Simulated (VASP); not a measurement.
# WS3 (Pmmn) in VASP: single point with PBE

Aim: the single point of WS3 with PBE.

All numbers are computed with VASP 6.6.1; they aren't measurements. Logs are shortened: lines on timing, memory, paths and dates and some standing lists are left out, and cuts for length are marked.

**1. The cell of the first run**

The typed cell holds 8 atoms: a = 6.624 Å, b = 6.627 Å, c = 4.705 Å, α = 90.00°, β = 90.00°, γ = 90.00°.

The cell was generated, and may not be a known phase.

**2. Single point, PBE**

File INCAR:

```
ALGO = Normal
EDIFF = 1E-6
ENCUT = 500
GGA = PE
GGA_COMPAT = False
ISIF = 2
ISMEAR = 0
LASPH = True
LCHARG = False
LREAL = False
LWAVE = False
NBANDS = 42
NELM = 120
PREC = Accurate
SIGMA = 0.15
```

File KPOINTS:

```
k-points
0
Gamma
  2 2 3
```

File POSCAR:

```
WS3
1.0
    6.6243819018      0.0000000000      0.0000000000
    0.0000000000      6.6274819057      0.0000000000
    0.0000000000      0.0000000000      4.7048903261
W S
2 6
Direct
    0.5000000000      0.0000000000      0.5400485306
    0.0000000000      0.5000000000      0.4599514694
    0.7500000000      0.7500000000      0.5000000000
    0.2500000000      0.2500000000      0.5000000000
    0.2500000000      0.7500000000      0.5000000000
    0.7500000000      0.2500000000      0.5000000000
    0.5000000000      0.0000000000      0.0156998537
    0.0000000000      0.5000000000      0.9843001463
```

Potentials or basis: VASP PAW PBE potentials, release 64 (W_sv, S).

Launch:

```sh
cat potpaw_PBE.64/W_sv/POTCAR potpaw_PBE.64/S/POTCAR > POTCAR
mpirun -np 1 vasp_std > vasp.out
```

OUTCAR:

```text
EDIFF = 1E-6
   ENCUT = 500
   GGA = PE
   ISIF = 2
   ISMEAR = 0
   LASPH = True
   LREAL = False
   NELM = 120
   PREC = Accurate

 ion  position               nearest neighbor table
   1  0.500  0.000  0.540-   7 2.24   4 2.35   5 2.35   6 2.35   3 2.35   7 2.47
   2  0.000  0.500  0.460-   8 2.24   4 2.35   5 2.35   6 2.35   3 2.35   8 2.47
   3  0.750  0.750  0.500-   1 2.35   2 2.35
   4  0.250  0.250  0.500-   1 2.35   2 2.35
   5  0.250  0.750  0.500-   1 2.35   2 2.35
   6  0.750  0.250  0.500-   1 2.35   2 2.35
   7  0.500  0.000  0.016-   1 2.24   1 2.47
   8  0.000  0.500  0.984-   2 2.24   2 2.47

  LATTYP: Found a simple orthorhombic cell.
 ALAT       =     4.7048903261
 B/A-ratio  =     1.4079779639
 C/A-ratio  =     1.4086368536

  Lattice vectors:

 A1 = (   0.0000000000,   0.0000000000,   4.7048903261)
 A2 = (   6.6243819018,   0.0000000000,   0.0000000000)
 A3 = (   0.0000000000,   6.6274819057,   0.0000000000)

Analysis of symmetry for initial positions (statically):
=====================================================================
 Subroutine PRICEL returns:
 Original cell was already a primitive cell.

 Routine SETGRP: Setting up the symmetry group for a
 simple orthorhombic supercell.

 Subroutine GETGRP returns: Found  8 space group operations
 (whereof  4 operations were pure point group operations)
 out of a pool of  8 trial point group operations.

The static configuration has the point symmetry C_2v.
 The point group associated with its full space group is D_2h.

Analysis of symmetry for dynamics (positions and initial velocities):
=====================================================================
 Subroutine PRICEL returns:
 Original cell was already a primitive cell.

 Routine SETGRP: Setting up the symmetry group for a
 simple orthorhombic supercell.

 Subroutine GETGRP returns: Found  8 space group operations
 (whereof  4 operations were pure point group operations)
 out of a pool of  8 trial point group operations.

The dynamic configuration has the point symmetry C_2v.
 The point group associated with its full space group is D_2h.

 Subroutine INISYM returns: Found  8 space group operations
 (whereof  4 operations are pure point group operations),
 and found     1 'primitive' translations

----------------------------------------------------------------------------------------

                                     Primitive cell

  volume of cell :     206.5587

  direct lattice vectors                    reciprocal lattice vectors
     6.624381902  0.000000000  0.000000000     0.150957480  0.000000000  0.000000000
     0.000000000  6.627481906  0.000000000     0.000000000  0.150886870  0.000000000
     0.000000000  0.000000000  4.704890326     0.000000000  0.000000000  0.212544806

  length of vectors
     6.624381902  6.627481906  4.704890326     0.150957480  0.150886870  0.212544806

  position of ions in fractional coordinates (direct lattice)
     0.500000000  0.000000000  0.540048531
     0.000000000  0.500000000  0.459951469
     0.750000000  0.750000000  0.500000000
     0.250000000  0.250000000  0.500000000
     0.250000000  0.750000000  0.500000000
     0.750000000  0.250000000  0.500000000
     0.500000000  0.000000000  0.015699854
     0.000000000  0.500000000  0.984300146

  ion indices of the primitive-cell ions
   primitive index   ion index
                 1           1
                 2           2
                 3           3
                 4           4
                 5           5
                 6           6
                 7           7
                 8           8

----------------------------------------------------------------------------------------

 KPOINTS: k-points

Automatic generation of k-mesh.
 Grid dimensions read from file:
 generate k-points for:    2    2    3

 Generating k-lattice:

  Cartesian coordinates                     Fractional coordinates (reciprocal lattice)
     0.075478740  0.000000000  0.000000000     0.500000000  0.000000000  0.000000000
     0.000000000  0.075443435  0.000000000     0.000000000  0.500000000  0.000000000
     0.000000000  0.000000000  0.070848269     0.000000000  0.000000000  0.333333333

  Length of vectors
     0.075478740  0.075443435  0.070848269

  Shift w.r.t. Gamma in fractional coordinates (k-lattice)
     0.000000000  0.000000000  0.000000000

 Subroutine IBZKPT returns following result:
 ===========================================

 Found      8 irreducible k-points:

 Following reciprocal coordinates:
            Coordinates               Weight
  0.000000  0.000000  0.000000      1.000000
  0.500000  0.000000  0.000000      1.000000
  0.000000  0.500000  0.000000      1.000000
  0.500000  0.500000  0.000000      1.000000
  0.000000  0.000000  0.333333      2.000000
  0.500000  0.000000  0.333333      2.000000
  0.000000  0.500000  0.333333      2.000000
  0.500000  0.500000  0.333333      2.000000
   k-points           NKPTS =      8   k-points in BZ     NKDIM =      8   number of bands    NBANDS=     42
   number of dos      NEDOS =    301   number of ions     NIONS =      8
   total plane-waves  NPLWV =  82944
   dimension x,y,z NGX =    48 NGY =   48 NGZ =   36
   dimension x,y,z NGXF=    96 NGYF=   96 NGZF=   72
   ions per type =               2   6
   NGX,Y,Z   is equivalent  to a cutoff of  12.05, 12.04, 12.72 a.u.
   NGXF,Y,Z  is equivalent  to a cutoff of  24.09, 24.08, 25.44 a.u.
 SYSTEM =  unknown system
   PREC   = accura    normal or accurate (medium, high low for compatibility)
   ISTART =      0    job   : 0-new  1-cont  2-samecut
   ICHARG =      2    charge: 1-file 2-atom 10-const
   ISPIN  =      1    spin polarized calculation?
   LNONCOLLINEAR =      F non collinear calculations
   LSORBIT =      F    spin-orbit coupling
   LASPH  =      T    aspherical Exc in radial PAW
   ENCUT  =  500.0 eV  36.75 Ry    6.06 a.u.  12.08 12.08  8.58*2*pi/ulx,y,z
   NELM   =    120;   NELMIN=  2; NELMDL= -5     # of ELM steps
   EDIFF  = 0.1E-05   stopping-criterion for ELM
   LREAL  =      F    real-space projection
   EDIFFG = 0.1E-04   stopping-criterion for IOM
   NSW    =      0    number of steps for IOM
   IBRION =     -1    ionic relax: 0-MD 1-quasi-New 2-CG
   NFREE  =      0    steps in history (QN), initial steepest desc. (CG)
   ISIF   =      2    stress and relaxation
   ISYM   =      2    0-nonsym 1-usesym 2-fastsym
   POTIM  = 0.5000    time-step for ionic-motion
   TEBEG  =    0.0;   TEEND  =   0.0 temperature during run
   PSTRESS=    0.0 pullay stress
   NELECT =      64.0000    total number of electrons
   NUPDOWN=      -1.0000    fix difference up-down
   EMIN   =  10.00;   EMAX   =-10.00  energy-range for DOS
   EFERMI =   0.00;   METHOD = LEGACY
   ISMEAR =     0;   SIGMA  =   0.15  broadening in eV -4-tet -1-fermi 0-gaus
   EFERMI_NEDOS =   21; number of points for ismear=-14 and -15
   IALGO  =     38    algorithm
   IMIX   =      4    mixing-type and parameters
     AMIX     =   0.40;   BMIX     =  1.00
     AMIX_MAG =   1.60;   BMIX_MAG =  1.00
  volume/ion in A,a.u.               =      25.82       174.24
  Fermi-wavevector in a.u.,A,eV,Ry     =   1.107780  2.093401 16.696763  1.227177
  Thomas-Fermi vector in A             =   2.244299
   LORBIT       =      0    0 simple, 1 ext, 2 COOP (PROOUT), +10 PAW based schemes
   GGA     = PE    functional components
   LHFCALC =     F    Hartree Fock is set to
   AEXX    =    0.0000 exact exchange contribution
   IVDW    =     0    specifies the selected vdW correction
   LEPSILON=     F    determine dielectric tensor
   LRPA    =     F    only Hartree local field effects (RPA)
 non-spin polarized calculation
 Gauss-broadening in eV      SIGMA  =   0.15
  energy-cutoff  :      500.00
  volume of cell :      206.56
 maximum number of plane-waves:      5272
   NGX = 25   NGY = 25   NGZ = 17

 number of electron      64.0000013 magnetization

 Free energy of the ion-electron system (eV)
  ---------------------------------------------------
  ext. energy  EPLUGINS =         0.00000000
  ---------------------------------------------------
  free energy    TOTEN  =       -50.62225448 eV

  energy without entropy =      -50.56405029  energy(sigma->0) =      -50.59315238

 E-fermi :   2.6963     XC(G=0):  -8.5728

 val. band max:        2.6921220428   @ k =   0.0000   0.0000   0.3333
 cond. band min:       2.6983689601   @ k =   0.5000   0.5000   0.3333
 fundamental gap:      0.0062469173
 Fermi energy:         2.6963439504

 k-point     1 :       0.0000    0.0000    0.0000
  band No.  band energies     occupation
      1     -72.4981      2.00000
      2     -72.4980      2.00000
      3     -36.6865      2.00000
      4     -36.6864      2.00000
      5     -36.6701      2.00000
      6     -36.6698      2.00000
[... 34 lines left out ...]
     41       4.9068      0.00000
     42       6.4707      0.00000

 k-point     2 :       0.5000    0.0000    0.0000
  band No.  band energies     occupation
      1     -72.4981      2.00000
      2     -72.4981      2.00000
      3     -36.6865      2.00000
      4     -36.6865      2.00000
      5     -36.6670      2.00000
      6     -36.6670      2.00000
[... 34 lines left out ...]
     41       7.0777      0.00000
     42       7.0777      0.00000

 k-point     3 :       0.0000    0.5000    0.0000
  band No.  band energies     occupation
      1     -72.4981      2.00000
      2     -72.4981      2.00000
      3     -36.6865      2.00000
      4     -36.6865      2.00000
      5     -36.6670      2.00000
      6     -36.6670      2.00000
[... 177 lines left out ...]
      4     -36.6912      2.00000
      5     -36.6669      2.00000
      6     -36.6669      2.00000
[... 34 lines left out ...]
     41       7.7016      0.00000
     42       7.7016      0.00000

 k-point     8 :       0.5000    0.5000    0.3333
  band No.  band energies     occupation
      1     -72.4981      2.00000
      2     -72.4981      2.00000
      3     -36.6912      2.00000
      4     -36.6912      2.00000
      5     -36.6700      2.00000
      6     -36.6700      2.00000
[... 34 lines left out ...]
     41       8.9129      0.00000
     42       8.9129      0.00000

------------------------ aborting loop because EDIFF is reached ----------------------------------------

  FORCE on cell =-STRESS in cart. coord.  units (eV):
  Direction    XX          YY          ZZ          XY          YZ          ZX
  --------------------------------------------------------------------------------------
  -------------------------------------------------------------------------------------
  Total       -0.2502684     -0.2894744     -0.1224476      0.0000000      0.0000000      0.0000000
  in kB       -1.9412126     -2.2453153     -0.9497678      0.0000000      0.0000000      0.0000000
  external PRESSURE =      -1.7120986 kB  Pullay stress =       0.0000000 kB

 VOLUME and BASIS-vectors are now :
 -----------------------------------------------------------------------------
  energy-cutoff  :      500.00
  volume of cell :      206.56
      direct lattice vectors                 reciprocal lattice vectors
     6.624381902  0.000000000  0.000000000     0.150957480  0.000000000  0.000000000
     0.000000000  6.627481906  0.000000000     0.000000000  0.150886870  0.000000000
     0.000000000  0.000000000  4.704890326     0.000000000  0.000000000  0.212544806

 POSITION                                       TOTAL-FORCE (eV/Angst)
 -----------------------------------------------------------------------------------
      3.31219      0.00000      2.54087         0.000000     -0.000000      0.020604
      0.00000      3.31374      2.16402         0.000000     -0.000000     -0.020604
      4.96829      4.97061      2.35245         0.000000      0.000000      0.000000
      1.65610      1.65687      2.35245        -0.000000      0.000000      0.000000
      1.65610      4.97061      2.35245         0.000000      0.000000      0.000000
      4.96829      1.65687      2.35245         0.000000     -0.000000      0.000000
      3.31219      0.00000      0.07387         0.000000     -0.000000     -0.023079
      0.00000      3.31374      4.63102         0.000000     -0.000000      0.023079
 -----------------------------------------------------------------------------------
    total drift:                                0.000000      0.000000     -0.000000

  FREE ENERGIE OF THE ION-ELECTRON SYSTEM (eV)
  ---------------------------------------------------
  free  energy   TOTEN  =       -50.6222544758 eV

  energy  without entropy=      -50.5640502868  energy(sigma->0) =      -50.59315238
```

Wall time 36 s (1 thread of Intel Xeon 8481C, shared host); peak memory 0.29 GiB.

What came out:

```
Free energy            : -50.6223 eV
Pressure               : -0.2 GPa
Largest force          : 0.023 eV/Å
Band gap on the k mesh : zero (bands 32 and 33 overlap by 0.66 eV)
```

Forces in eV/Å, atoms in the order of the input:
```
W    0.000  0.000  0.021
W    0.000  0.000 -0.021
S    0.000  0.000  0.000
S    0.000  0.000  0.000
S    0.000  0.000  0.000
S    0.000  0.000  0.000
S    0.000  0.000 -0.023
S    0.000  0.000  0.023
```

Stress tensor (GPa, compression positive):
```
-0.19  0.00  0.00
 0.00 -0.22  0.00
 0.00  0.00 -0.09
```

Levels at points of the mesh, in eV from the Fermi level:
```csv
k point,band 30,band 31,band 32,band 33,band 34,band 35
"(0.00, 0.00, 0.00)",-1.07,-0.92,-0.53,-0.52,-0.52,0.50
"(0.50, 0.00, 0.00)",-1.59,-0.47,-0.47,0.91,0.91,1.03
"(0.00, 0.50, 0.00)",-1.59,-0.47,-0.47,0.91,0.91,1.03
"(0.50, 0.50, 0.00)",-0.92,-0.87,-0.87,-0.65,-0.65,1.14
```

Caveat: the k points lie up to 0.47 Å⁻¹ apart, too coarse for converged energies and pressures of a metal; spin-orbit coupling is left out, which moves the levels of the heavy elements.
